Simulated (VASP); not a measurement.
Input of a VASP 6.6.1 run:

The input INCAR:

```
  PREC = Accurate
  ENCUT = 520
  EDIFF = 1E-6
  ISMEAR = -1
  SIGMA = 0.01
  LREAL = Auto
  LASPH = True
  NELM = 120
  ALGO = Normal
  ISIF = 2
  LWAVE = False
  LCHARG = False
  GGA = PE
  NBANDS = 92
  NELECT = 136.0
  GGA_COMPAT = False
```

The input KPOINTS:

```
Automatic mesh
0
Gamma
  1 1 1
```

File POSCAR:

```
B18N17
1.0
    7.4650312800      0.0000000000      0.0000000000
   -3.7325156400      6.4649067300      0.0000000000
    0.0000000000      0.0000000000      6.4954828800
B N
18 17
Direct
    0.1647216106      0.2493029006      0.2500037380
    0.1673959373      0.0847232641      0.7499907382
    0.1672080181      0.5856112328      0.2500839476
    0.1673731949      0.4162694239      0.7500075191
    0.1671950924      0.9154631686      0.2500288323
    0.1689060671      0.7512485799      0.7500914235
    0.5018582204      0.2542299632      0.2500157463
    0.5008527296      0.0828712652      0.7501026621
    0.5018827248      0.5815030529      0.2500131291
    0.5017357343      0.4176788796      0.7499828866
    0.4975587188      0.9157267455      0.2500919531
    0.5008689379      0.7516049655      0.7500794152
    0.8340231472      0.2491437336      0.2500200570
    0.8357312368      0.0846651039      0.7499682610
    0.8287708649      0.5813214571      0.2499743329
    0.8340654992      0.4178230426      0.7499915079
    0.8340237004      0.9187615921      0.2499652497
    0.8340591861      0.7498674308      0.7499296188
    0.0573783113      0.1954874297      0.7499450141
    0.2814211377      0.1442712229      0.2499849557
    0.0564407597      0.5284532543      0.7500307660
    0.2814446853      0.4710330910      0.2500377616
    0.0564460845      0.8615952608      0.7499662596
    0.2772120077      0.8055492859      0.2501590767
    0.3898432035      0.1950461240      0.7500383097
    0.6125223996      0.1438978223      0.2500700918
    0.3898383313      0.5284088607      0.7500264553
    0.3905111419      0.8620644091      0.7502075042
    0.6125235842      0.8025074787      0.2500482304
    0.7232921869      0.1948843274      0.7500392334
    0.9439929720      0.1389398235      0.2499895743
    0.7230945869      0.5283626110      0.7499447062
    0.9395740002      0.4712139134      0.2500391472
    0.7232882963      0.8620161485      0.7499505564
    0.9395640760      0.8022295165      0.2499552427
```

Potentials or basis: VASP PAW PBE potentials, release 64 (B, N).

Command:

```sh
$ cat potpaw_PBE.64/B/POTCAR potpaw_PBE.64/N/POTCAR > POTCAR
$ mpirun -np 1 vasp_gam > vasp.out
```

Problem. Predict the largest force.

Solution. 0.021 eV/Å.

Forces on the atoms (eV/Å):
```
B   -0.002 -0.002 -0.001
B   -0.007  0.002 -0.001
B    0.001 -0.003  0.000
B    0.004 -0.007  0.000
B   -0.004  0.002  0.001
B    0.002  0.005 -0.001
B    0.001  0.021  0.001
B    0.001 -0.001  0.000
B    0.018 -0.006  0.001
B    0.001 -0.003  0.001
B    0.005 -0.001  0.001
B   -0.005 -0.002  0.000
B    0.003 -0.002  0.001
B    0.007  0.005  0.001
B   -0.019 -0.009  0.002
B   -0.004 -0.003  0.000
B   -0.001  0.002  0.001
B    0.004 -0.001  0.000
N    0.000  0.001  0.000
N    0.000  0.006  0.000
N    0.000  0.000  0.000
N    0.002 -0.003  0.000
N    0.000  0.000  0.001
N    0.001 -0.002 -0.002
N    0.000  0.001  0.000
N    0.003  0.006 -0.001
N   -0.001  0.000  0.000
N   -0.001 -0.003 -0.001
N    0.006 -0.001 -0.002
N   -0.003  0.001 -0.001
N   -0.001 -0.001  0.000
N    0.000 -0.002  0.000
N   -0.003 -0.004 -0.001
N    0.000  0.000  0.001
N   -0.005  0.001 -0.001
```

Caveat: the k points lie up to 0.97 Å⁻¹ apart, too coarse for converged energies, forces and pressures; the cell carries a net charge on a neutralising background, which shifts energy and pressure.

Timing: the PBE single point behind this (35 atoms in its input) needed 1.7 min on one MPI rank of Intel Xeon (Emerald Rapids). The host was shared, so the time is rough.
